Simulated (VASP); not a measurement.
# CoSi2 (Fm-3m) in VASP: further runs

The runs below take CoSi2 through single point, with PBE.

Program: VASP 6.6.1. These are calculated values, not measurements. Logs are shortened: lines on timing, memory, paths and dates and some standing lists are left out, and cuts for length are marked.

### Step 1. The cell of the first run

The structure is cubic, space group Fm-3m (No. 225). The conventional cell has a = 5.365 Å, b = 5.365 Å, c = 5.365 Å, α = 90.00°, β = 90.00°, γ = 90.00°. Within 3.1 Å of Co (site symmetry m-3m) lie 8 Si at 2.32 Å. Si (site symmetry -43m) has 4 Co at 2.32 Å and 6 Si at 2.68 Å within 3.1 Å.

### Step 2. Single point, PBE

Input file INCAR:

```
SYSTEM = CoSi2
  ALGO = Normal
  EDIFF = 1E-6
  ENCUT = 600
  GGA = PE
  GGA_COMPAT = .False.
  ISIF = 2
  ISMEAR = 0
  LASPH = .True.
  LCHARG = .False.
  LREAL = .False.
  LWAVE = .False.
  NBANDS = 16
  NELM = 120
  PREC = Accurate
  SIGMA = 0.05
```

Input file KPOINTS:

```
k-points
0
Gamma
  12 12 12
  0 0 0
```

Input file POSCAR:

```
CoSi2
1.0
    0.0000000000      2.6824999877      2.6824999877
    2.6824999877      0.0000000000      2.6824999877
    2.6824999877      2.6824999877      0.0000000000
Co Si
1 2
Direct
    0.0000000000      0.0000000000      0.0000000000
    0.2500000000      0.2500000000      0.2500000000
    0.7500000000      0.7500000000      0.7500000000
```

Potentials or basis: VASP PAW PBE potentials, release 64 (Co, Si).

Command:

```bash
$ cat potpaw_PBE.64/Co/POTCAR potpaw_PBE.64/Si/POTCAR > POTCAR
$ mpirun -np 1 vasp_std > vasp.out
```

OUTCAR:

```text
SYSTEM = CoSi2
   EDIFF = 1E-6
   ENCUT = 600
   GGA = PE
   ISIF = 2
   ISMEAR = 0
   LASPH = .True.
   LREAL = .False.
   NELM = 120
   PREC = Accurate

 ion  position               nearest neighbor table
   1  0.000  0.000  0.000-   3 2.32   3 2.32   3 2.32   2 2.32   3 2.32   2 2.32   2 2.32   2 2.32

   2  0.250  0.250  0.250-   1 2.32   1 2.32   1 2.32   1 2.32   3 2.68   3 2.68   3 2.68   3 2.68
                             3 2.68   3 2.68
   3  0.750  0.750  0.750-   1 2.32   1 2.32   1 2.32   1 2.32   2 2.68   2 2.68   2 2.68   2 2.68
                             2 2.68   2 2.68

  LATTYP: Found a face centered cubic cell.
 ALAT       =     5.3649999754

  Lattice vectors:

 A1 = (   0.0000000000,   2.6824999877,   2.6824999877)
 A2 = (   2.6824999877,   0.0000000000,   2.6824999877)
 A3 = (   2.6824999877,   2.6824999877,   0.0000000000)

Analysis of symmetry for initial positions (statically):
=====================================================================
 Subroutine PRICEL returns:
 Original cell was already a primitive cell.

 Routine SETGRP: Setting up the symmetry group for a
 face centered cubic supercell.

 Subroutine GETGRP returns: Found 48 space group operations
 (whereof 48 operations were pure point group operations)
 out of a pool of 48 trial point group operations.

The static configuration has the point symmetry O_h .

Analysis of symmetry for dynamics (positions and initial velocities):
=====================================================================
 Subroutine PRICEL returns:
 Original cell was already a primitive cell.

 Routine SETGRP: Setting up the symmetry group for a
 face centered cubic supercell.

 Subroutine GETGRP returns: Found 48 space group operations
 (whereof 48 operations were pure point group operations)
 out of a pool of 48 trial point group operations.

The dynamic configuration has the point symmetry O_h .

 Subroutine INISYM returns: Found 48 space group operations
 (whereof 48 operations are pure point group operations),
 and found     1 'primitive' translations

----------------------------------------------------------------------------------------

                                     Primitive cell

  volume of cell :      38.6055
[... 82 lines left out ...]
   PREC   = accura    normal or accurate (medium, high low for compatibility)
   ISTART =      0    job   : 0-new  1-cont  2-samecut
   ICHARG =      2    charge: 1-file 2-atom 10-const
   ISPIN  =      1    spin polarized calculation?
   LNONCOLLINEAR =      F non collinear calculations
   LSORBIT =      F    spin-orbit coupling
   LASPH  =      T    aspherical Exc in radial PAW
   ENCUT  =  600.0 eV  44.10 Ry    6.64 a.u.   7.58  7.58  7.58*2*pi/ulx,y,z
   NELM   =    120;   NELMIN=  2; NELMDL= -5     # of ELM steps
   EDIFF  = 0.1E-05   stopping-criterion for ELM
   LREAL  =      F    real-space projection
   EDIFFG = 0.1E-04   stopping-criterion for IOM
   NSW    =      0    number of steps for IOM
   IBRION =     -1    ionic relax: 0-MD 1-quasi-New 2-CG
   NFREE  =      0    steps in history (QN), initial steepest desc. (CG)
   ISIF   =      2    stress and relaxation
   ISYM   =      2    0-nonsym 1-usesym 2-fastsym
   POTIM  = 0.5000    time-step for ionic-motion
   TEBEG  =    0.0;   TEEND  =   0.0 temperature during run
   PSTRESS=    0.0 pullay stress
   NELECT =      17.0000    total number of electrons
   NUPDOWN=      -1.0000    fix difference up-down
   EMIN   =  10.00;   EMAX   =-10.00  energy-range for DOS
   EFERMI =   0.00;   METHOD = LEGACY
   ISMEAR =     0;   SIGMA  =   0.05  broadening in eV -4-tet -1-fermi 0-gaus
   EFERMI_NEDOS =   21; number of points for ismear=-14 and -15
   IALGO  =     38    algorithm
   IMIX   =      4    mixing-type and parameters
     AMIX     =   0.40;   BMIX     =  1.00
     AMIX_MAG =   1.60;   BMIX_MAG =  1.00
  volume/ion in A,a.u.               =      12.87        86.84
  Fermi-wavevector in a.u.,A,eV,Ry     =   1.245493  2.353641 21.106088  1.551254
  Thomas-Fermi vector in A             =   2.379713
   LORBIT       =      0    0 simple, 1 ext, 2 COOP (PROOUT), +10 PAW based schemes
   GGA     = PE    functional components
   LHFCALC =     F    Hartree Fock is set to
   AEXX    =    0.0000 exact exchange contribution
   IVDW    =     0    specifies the selected vdW correction
   LEPSILON=     F    determine dielectric tensor
   LRPA    =     F    only Hartree local field effects (RPA)
 non-spin polarized calculation
 Gauss-broadening in eV      SIGMA  =   0.05
  energy-cutoff  :      600.00
  volume of cell :       38.61
 maximum number of plane-waves:      1308
   NGX = 15   NGY = 15   NGZ = 15

 number of electron      17.0000005 magnetization

 Free energy of the ion-electron system (eV)
  ---------------------------------------------------
  ext. energy  EPLUGINS =         0.00000000
  ---------------------------------------------------
  free energy    TOTEN  =       -19.29573745 eV

  energy without entropy =      -19.29426126  energy(sigma->0) =      -19.29499936

 E-fermi :  10.0078     XC(G=0): -11.7233

 val. band max:        9.9891467376   @ k =   0.4167   0.2500   0.0833
 cond. band min:      10.0276276896   @ k =   0.4167   0.0833   0.0000
 fundamental gap:      0.0384809520
 Fermi energy:        10.0078237538

 k-point     1 :       0.0000    0.0000    0.0000
  band No.  band energies     occupation
      1      -3.0608      2.00000
      2       5.9699      2.00000
      3       5.9699      2.00000
      4       5.9699      2.00000
      5       8.1336      2.00000
      6       8.1336      2.00000
[... 433 lines left out ...]
      3       5.5949      2.00000
      4       6.6149      2.00000
      5       7.1336      2.00000
      6       7.9632      2.00000
[... 8 lines left out ...]
     15      19.2643      0.00000
     16      19.6558      0.00000

 [... further k-points ...]
[... 5 lines left out ...]
  --------------------------------------------------------------------------------------
  -------------------------------------------------------------------------------------
  Total       -0.1881953     -0.1881953     -0.1881953     -0.0000000      0.0000000     -0.0000000
  in kB       -7.8103433     -7.8103433     -7.8103433     -0.0000000      0.0000000     -0.0000000
  external PRESSURE =      -7.8103433 kB  Pullay stress =       0.0000000 kB

 VOLUME and BASIS-vectors are now :
 -----------------------------------------------------------------------------
  energy-cutoff  :      600.00
  volume of cell :       38.61
      direct lattice vectors                 reciprocal lattice vectors
     0.000000000  2.682499988  2.682499988    -0.186393291  0.186393291  0.186393291
     2.682499988  0.000000000  2.682499988     0.186393291 -0.186393291  0.186393291
     2.682499988  2.682499988  0.000000000     0.186393291  0.186393291 -0.186393291

 POSITION                                       TOTAL-FORCE (eV/Angst)
 -----------------------------------------------------------------------------------
      0.00000      0.00000      0.00000        -0.000000     -0.000000     -0.000000
      1.34125      1.34125      1.34125        -0.000000      0.000000      0.000000
      4.02375      4.02375      4.02375         0.000000      0.000000      0.000000
 -----------------------------------------------------------------------------------
    total drift:                                0.000000     -0.000000     -0.000000

  FREE ENERGIE OF THE ION-ELECTRON SYSTEM (eV)
  ---------------------------------------------------
  free  energy   TOTEN  =       -19.2957374550 eV

  energy  without entropy=      -19.2942612634  energy(sigma->0) =      -19.29499936
```

stdout:

```text
POSCAR found type information on POSCAR CoSi
 POSCAR found :  2 types and       3 ions
 scaLAPACK will be used
 LDA part: xc-table for (Slater+PW92), standard interpolation
 POSCAR, INCAR and KPOINTS ok, starting setup
 FFT: planning ... GRIDC
 FFT: planning ... GRID_SOFT
 FFT: planning ... GRID
 WAVECAR not read
 entering main loop
```

Run time: 72 s. Hardware: 1 thread of Intel Xeon 8481C, shared host; peak memory 0.2 GiB.

What came out:

| Property | Result |
| --- | --- |
| Free energy | -19.2957 eV |
| Pressure | -0.8 GPa |
| Band gap on the k mesh | zero (an odd number of electrons rules out a gap without spin polarisation) |

Caveat: an odd number of electrons without spin polarisation forces a metal; a magnetic or distorted state may lie lower. Spin polarisation is off, so any magnetic state and its effect on volume and gap are missing.

### Step 3. Single point, PBE, collinear spin, ferromagnetic start

Input file INCAR:

```
ALGO = Normal
EDIFF = 1E-6
ENCUT = 600
GGA = PE
GGA_COMPAT = False
ISIF = 2
ISMEAR = 0
ISPIN = 2
LASPH = True
LCHARG = False
LMAXMIX = 4
LORBIT = 11
LREAL = False
LWAVE = False
MAGMOM = 1.5 0 0
NBANDS = 20
NELM = 200
PREC = Accurate
SIGMA = 0.05
```

Input file KPOINTS:

```
k-points
0
Gamma
  12 12 12
```

POSCAR is that of step 2.

Potentials or basis: VASP PAW PBE potentials, release 64 (Co, Si).

Command:

```bash
$ cat potpaw_PBE.64/Co/POTCAR potpaw_PBE.64/Si/POTCAR > POTCAR
$ mpirun -np 1 vasp_std > vasp.out
```

Run time: 2.5 min. Hardware: 1 thread of Intel Xeon 8481C, shared host; peak memory 0.25 GiB.

It converged, with:

- Free energy: -19.2957 eV
- Pressure: -0.7 GPa
- Net moment: 0.00 μB per cell
- Valence electrons inside the program's atomic spheres: Co 8.84; Si 1.59

Levels at points of the mesh, in eV from the Fermi level:
Spin up:
```
           k point  band 6  band 7  band 8  band 9  band 10  band 11  band 12  band 13
(0.00, 0.00, 0.00)   -1.87    0.72    3.40    3.40     3.40     3.47     3.47     3.47
(0.50, 0.00, 0.00)   -1.60   -1.60   -0.45   -0.45     2.69     3.41     3.41     4.32
(0.50, 0.50, 0.00)   -1.93   -1.93   -1.88   -1.31     1.57     2.94     8.56     9.55
```
Spin down:
```tsv
k point	band 6	band 7	band 8	band 9	band 10	band 11	band 12	band 13
(0.00, 0.00, 0.00)	-1.87	0.72	3.40	3.40	3.40	3.47	3.47	3.47
(0.50, 0.00, 0.00)	-1.60	-1.60	-0.45	-0.45	2.69	3.41	3.41	4.32
(0.50, 0.50, 0.00)	-1.93	-1.93	-1.88	-1.31	1.57	2.94	8.56	9.55
```

Caveat: the moments typed at the start vanished in this run.

The gap in the log of VASP goes by the Fermi energy; the results here count the filled bands.